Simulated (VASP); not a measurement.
# Hg in VASP: a series of runs

The runs below take Hg through single point, relaxation of cell and atoms, with PBE.

All numbers are computed with VASP 6.6.1; they aren't measurements. Logs are shortened: lines on timing, memory, paths and dates and some standing lists are left out, and cuts for length are marked.

## Step 1: The cell of the first run

Symmetry: Pmmn, No. 59, orthorhombic system. Conventional cell: a = 3.700 Å, b = 3.967 Å, c = 4.228 Å, α = 90.00°, β = 90.00°, γ = 90.00°. Hg (site symmetry mm2) has 14 Hg at 3.44 to 4.23 Å within 4.5 Å.

The cell was generated, and may not be a known phase.

## Step 2: Single point, PBE

INCAR reads:

```
  PREC = Accurate
  ENCUT = 500
  EDIFF = 1E-6
  ISMEAR = 0
  SIGMA = 0.1
  LREAL = F
  LASPH = T
  NELM = 120
  ALGO = Normal
  ISIF = 2
  LWAVE = F
  LCHARG = F
  GGA = PE
  NBANDS = 19
  GGA_COMPAT = F
```

KPOINTS reads:

```
Automatic mesh
0
Gamma
  6 4 4
```

POSCAR reads:

```
Hg
1.0
    3.7003466840      0.0000000000      0.0000000000
    0.0000000000      3.9672997892      0.0000000000
    0.0000000000      0.0000000000      4.2275869400
Hg
2
Direct
    0.0000000000      0.0000000000      0.2505963148
    0.5000000000      0.5000000000      0.7494036852
```

Potentials or basis: VASP PAW PBE potentials, release 64 (Hg).

Run with:

```
cat potpaw_PBE.64/Hg/POTCAR > POTCAR
mpirun -np 1 vasp_std > vasp.out
```

OUTCAR:

```text
PREC = Accurate
   ENCUT = 500
   EDIFF = 1E-6
   ISMEAR = 0
   LREAL = F
   LASPH = T
   NELM = 120
   ISIF = 2
   GGA = PE

 ion  position               nearest neighbor table
   1  0.000  0.000  0.251-   2 3.44   2 3.44   2 3.44   2 3.44   2 3.44   2 3.44   2 3.44   2 3.44

   2  0.500  0.500  0.749-   1 3.44   1 3.44   1 3.44   1 3.44   1 3.44   1 3.44   1 3.44   1 3.44

  LATTYP: Found a simple orthorhombic cell.
 ALAT       =     3.7003466840
 B/A-ratio  =     1.0721427282
 C/A-ratio  =     1.1424840160

  Lattice vectors:

 A1 = (   3.7003466840,   0.0000000000,   0.0000000000)
 A2 = (   0.0000000000,   3.9672997892,   0.0000000000)
 A3 = (   0.0000000000,   0.0000000000,   4.2275869400)

Analysis of symmetry for initial positions (statically):
=====================================================================
 Subroutine PRICEL returns:
 Original cell was already a primitive cell.

 Routine SETGRP: Setting up the symmetry group for a
 simple orthorhombic supercell.

 Subroutine GETGRP returns: Found  8 space group operations
 (whereof  4 operations were pure point group operations)
 out of a pool of  8 trial point group operations.

The static configuration has the point symmetry C_2v.
 The point group associated with its full space group is D_2h.

Analysis of symmetry for dynamics (positions and initial velocities):
=====================================================================
 Subroutine PRICEL returns:
 Original cell was already a primitive cell.

 Routine SETGRP: Setting up the symmetry group for a
 simple orthorhombic supercell.

 Subroutine GETGRP returns: Found  8 space group operations
 (whereof  4 operations were pure point group operations)
 out of a pool of  8 trial point group operations.

The dynamic configuration has the point symmetry C_2v.
 The point group associated with its full space group is D_2h.

 Subroutine INISYM returns: Found  8 space group operations
 (whereof  4 operations are pure point group operations),
 and found     1 'primitive' translations

----------------------------------------------------------------------------------------

                                     Primitive cell

  volume of cell :      62.0626

  direct lattice vectors                    reciprocal lattice vectors
     3.700346684  0.000000000  0.000000000     0.270244949  0.000000000  0.000000000
     0.000000000  3.967299789  0.000000000     0.000000000  0.252060609  0.000000000
     0.000000000  0.000000000  4.227586940     0.000000000  0.000000000  0.236541558

  length of vectors
     3.700346684  3.967299789  4.227586940     0.270244949  0.252060609  0.236541558

  position of ions in fractional coordinates (direct lattice)
     0.000000000  0.000000000  0.250596315
     0.500000000  0.500000000  0.749403685

  ion indices of the primitive-cell ions
   primitive index   ion index
                 1           1
                 2           2

----------------------------------------------------------------------------------------

 KPOINTS: Automatic mesh

Automatic generation of k-mesh.
 Grid dimensions read from file:
 generate k-points for:    6    4    4

 Generating k-lattice:

  Cartesian coordinates                     Fractional coordinates (reciprocal lattice)
     0.045040825  0.000000000  0.000000000     0.166666667  0.000000000  0.000000000
     0.000000000  0.063015152  0.000000000     0.000000000  0.250000000  0.000000000
     0.000000000  0.000000000  0.059135389     0.000000000  0.000000000  0.250000000

  Length of vectors
     0.045040825  0.063015152  0.059135389

  Shift w.r.t. Gamma in fractional coordinates (k-lattice)
     0.000000000  0.000000000  0.000000000

 Subroutine IBZKPT returns following result:
 ===========================================

 Found     36 irreducible k-points:

 Following reciprocal coordinates:
            Coordinates               Weight
  0.000000  0.000000  0.000000      1.000000
  0.166667  0.000000  0.000000      2.000000
  0.333333  0.000000  0.000000      2.000000
  0.500000  0.000000  0.000000      1.000000
  0.000000  0.250000  0.000000      2.000000
  0.166667  0.250000  0.000000      4.000000
[... 16 lines left out ...]
  0.333333  0.500000  0.250000      4.000000
  0.500000  0.500000  0.250000      2.000000
 [... further k-points ...]
   k-points           NKPTS =     36   k-points in BZ     NKDIM =     36   number of bands    NBANDS=     19
   number of dos      NEDOS =    301   number of ions     NIONS =      2
   total plane-waves  NPLWV =  26880
   dimension x,y,z NGX =    28 NGY =   30 NGZ =   32
   dimension x,y,z NGXF=    56 NGYF=   60 NGZF=   64
   ions per type =               2
   NGX,Y,Z   is equivalent  to a cutoff of  12.58, 12.57, 12.58 a.u.
   NGXF,Y,Z  is equivalent  to a cutoff of  25.16, 25.14, 25.17 a.u.
 SYSTEM =  unknown system
   PREC   = accura    normal or accurate (medium, high low for compatibility)
   ISTART =      0    job   : 0-new  1-cont  2-samecut
   ICHARG =      2    charge: 1-file 2-atom 10-const
   ISPIN  =      1    spin polarized calculation?
   LNONCOLLINEAR =      F non collinear calculations
   LSORBIT =      F    spin-orbit coupling
   LASPH  =      T    aspherical Exc in radial PAW
   ENCUT  =  500.0 eV  36.75 Ry    6.06 a.u.   6.75  7.23  7.71*2*pi/ulx,y,z
   NELM   =    120;   NELMIN=  2; NELMDL= -5     # of ELM steps
   EDIFF  = 0.1E-05   stopping-criterion for ELM
   LREAL  =      F    real-space projection
   EDIFFG = 0.1E-04   stopping-criterion for IOM
   NSW    =      0    number of steps for IOM
   IBRION =     -1    ionic relax: 0-MD 1-quasi-New 2-CG
   NFREE  =      0    steps in history (QN), initial steepest desc. (CG)
   ISIF   =      2    stress and relaxation
   ISYM   =      2    0-nonsym 1-usesym 2-fastsym
   POTIM  = 0.5000    time-step for ionic-motion
   TEBEG  =    0.0;   TEEND  =   0.0 temperature during run
   PSTRESS=    0.0 pullay stress
   NELECT =      24.0000    total number of electrons
   NUPDOWN=      -1.0000    fix difference up-down
   EMIN   =  10.00;   EMAX   =-10.00  energy-range for DOS
   EFERMI =   0.00;   METHOD = LEGACY
   ISMEAR =     0;   SIGMA  =   0.10  broadening in eV -4-tet -1-fermi 0-gaus
   EFERMI_NEDOS =   21; number of points for ismear=-14 and -15
   IALGO  =     38    algorithm
   IMIX   =      4    mixing-type and parameters
     AMIX     =   0.40;   BMIX     =  1.00
     AMIX_MAG =   1.60;   BMIX_MAG =  1.00
  volume/ion in A,a.u.               =      31.03       209.41
  Fermi-wavevector in a.u.,A,eV,Ry     =   1.192711  2.253897 19.355100  1.422560
  Thomas-Fermi vector in A             =   2.328743
   LORBIT       =      0    0 simple, 1 ext, 2 COOP (PROOUT), +10 PAW based schemes
   GGA     = PE    functional components
   LHFCALC =     F    Hartree Fock is set to
   AEXX    =    0.0000 exact exchange contribution
   IVDW    =     0    specifies the selected vdW correction
   LEPSILON=     F    determine dielectric tensor
   LRPA    =     F    only Hartree local field effects (RPA)
 non-spin polarized calculation
 Gauss-broadening in eV      SIGMA  =   0.10
  energy-cutoff  :      500.00
  volume of cell :       62.06
 maximum number of plane-waves:      1594
 NGX is ok and might be reduce to    28

 number of electron      24.0000007 magnetization

 Free energy of the ion-electron system (eV)
  ---------------------------------------------------
  ext. energy  EPLUGINS =         0.00000000
  ---------------------------------------------------
  free energy    TOTEN  =        -0.37065519 eV

  energy without entropy =       -0.36944658  energy(sigma->0) =       -0.37005088

 E-fermi :   0.5650     XC(G=0):  -9.3878

 val. band max:        0.3448598890   @ k =   0.0000   0.5000   0.5000
 cond. band min:       0.5653286175   @ k =   0.5000   0.0000   0.5000
 fundamental gap:      0.2204687285
 Fermi energy:         0.5650255788

 k-point     1 :       0.0000    0.0000    0.0000
  band No.  band energies     occupation
      1      -6.1911      2.00000
      2      -5.8590      2.00000
      3      -5.8221      2.00000
      4      -5.5668      2.00000
      5      -5.4356      2.00000
      6      -5.3514      2.00000
[... 11 lines left out ...]
     18      13.0339      0.00000
     19      13.0698      0.00000

 k-point     2 :       0.1667    0.0000    0.0000
  band No.  band energies     occupation
      1      -5.8548      2.00000
      2      -5.7561      2.00000
      3      -5.7247      2.00000
      4      -5.5045      2.00000
      5      -5.4388      2.00000
      6      -5.3579      2.00000
[... 11 lines left out ...]
     18      12.2983      0.00000
     19      12.8101      0.00000

 k-point     3 :       0.3333    0.0000    0.0000
  band No.  band energies     occupation
      1      -5.5779      2.00000
      2      -5.4286      2.00000
      3      -5.4154      2.00000
      4      -5.3447      2.00000
      5      -5.3343      2.00000
      6      -5.2612      2.00000
[... 11 lines left out ...]
     18       9.9314      0.00000
     19      10.8115      0.00000

 k-point     4 :       0.5000    0.0000    0.0000
  band No.  band energies     occupation
      1      -5.3443      2.00000
      2      -5.3443      2.00000
      3      -5.3004      2.00000
      4      -5.3004      2.00000
      5      -5.2495      2.00000
      6      -5.2495      2.00000
[... 407 lines left out ...]
     18      10.7501      0.00000
     19      13.6086      0.00000

 k-point    23 :       0.3333    0.5000    0.2500
  band No.  band energies     occupation
      1      -5.7368      2.00000
      2      -5.7368      2.00000
      3      -5.5344      2.00000
      4      -5.5344      2.00000
      5      -5.0531      2.00000
      6      -5.0531      2.00000
[... 11 lines left out ...]
     18       8.5881      0.00000
     19      14.4091      0.00000

 k-point    24 :       0.5000    0.5000    0.2500
  band No.  band energies     occupation
      1      -5.7202      2.00000
      2      -5.7202      2.00000
      3      -5.6825      2.00000
      4      -5.6825      2.00000
      5      -4.9459      2.00000
      6      -4.9459      2.00000
[... 11 lines left out ...]
     18       6.9040      0.00000
     19      15.6686      0.00000

 [... further k-points ...]

------------------------ aborting loop because EDIFF is reached ----------------------------------------

  FORCE on cell =-STRESS in cart. coord.  units (eV):
  Direction    XX          YY          ZZ          XY          YZ          ZX
  --------------------------------------------------------------------------------------
  -------------------------------------------------------------------------------------
  Total       -0.0358672     -0.0561987     -0.0381522      0.0000000      0.0000000      0.0000000
  in kB       -0.9259295     -1.4507989     -0.9849179      0.0000000      0.0000000      0.0000000
  external PRESSURE =      -1.1205488 kB  Pullay stress =       0.0000000 kB

 VOLUME and BASIS-vectors are now :
 -----------------------------------------------------------------------------
  energy-cutoff  :      500.00
  volume of cell :       62.06
      direct lattice vectors                 reciprocal lattice vectors
     3.700346684  0.000000000  0.000000000     0.270244949  0.000000000  0.000000000
     0.000000000  3.967299789  0.000000000     0.000000000  0.252060609  0.000000000
     0.000000000  0.000000000  4.227586940     0.000000000  0.000000000  0.236541558

 POSITION                                       TOTAL-FORCE (eV/Angst)
 -----------------------------------------------------------------------------------
      0.00000      0.00000      1.05942         0.000000      0.000000     -0.002809
      1.85017      1.98365      3.16817         0.000000      0.000000      0.002809
 -----------------------------------------------------------------------------------
    total drift:                                0.000000      0.000000      0.000000

  FREE ENERGIE OF THE ION-ELECTRON SYSTEM (eV)
  ---------------------------------------------------
  free  energy   TOTEN  =        -0.3706551874 eV

  energy  without entropy=       -0.3694465822  energy(sigma->0) =       -0.37005088
```

Run time: 29 s. Hardware: 1 thread of Intel Xeon Platinum 8488C (Sapphire Rapids), shared host; peak memory 0.18 GiB.

Results:

| Property | Result |
| --- | --- |
| Free energy | -0.3707 eV |
| Pressure | -0.1 GPa |
| Band gap on the k mesh | zero (bands 12 and 13 overlap by 1.69 eV) |

Forces on the atoms (eV/Å):
```
Hg   0.000  0.000 -0.003
Hg   0.000  0.000  0.003
```

Levels at points of the mesh, in eV from the Fermi level:
```tsv
k point	band 10	band 11	band 12	band 13	band 14	band 15
(0.00, 0.00, 0.00)	-5.24	-5.20	1.47	2.92	4.01	5.43
(0.50, 0.00, 0.00)	-5.67	-3.37	-3.37	5.75	5.75	6.87
(0.00, 0.50, 0.00)	-5.62	-3.84	-3.84	6.10	6.10	6.47
(0.50, 0.50, 0.00)	-5.14	-1.09	-1.09	0.20	0.20	7.61
(0.00, 0.00, 0.50)	-5.60	-4.19	-4.17	7.03	7.04	7.14
(0.50, 0.00, 0.50)	-5.17	-1.38	-1.38	0.00	0.00	8.39
(0.00, 0.50, 0.50)	-5.18	-1.80	-1.80	-0.22	-0.22	9.41
(0.50, 0.50, 0.50)	-5.43	-0.82	-0.82	3.17	3.17	3.59
```

Caveat: the k points lie up to 0.40 Å⁻¹ apart, too coarse for converged energies and pressures of a metal; spin-orbit coupling is left out, which moves the levels of the heavy elements.

(Continued in part 2 of 2.)

The gap in the log of VASP goes by the Fermi energy; the results here count the filled bands.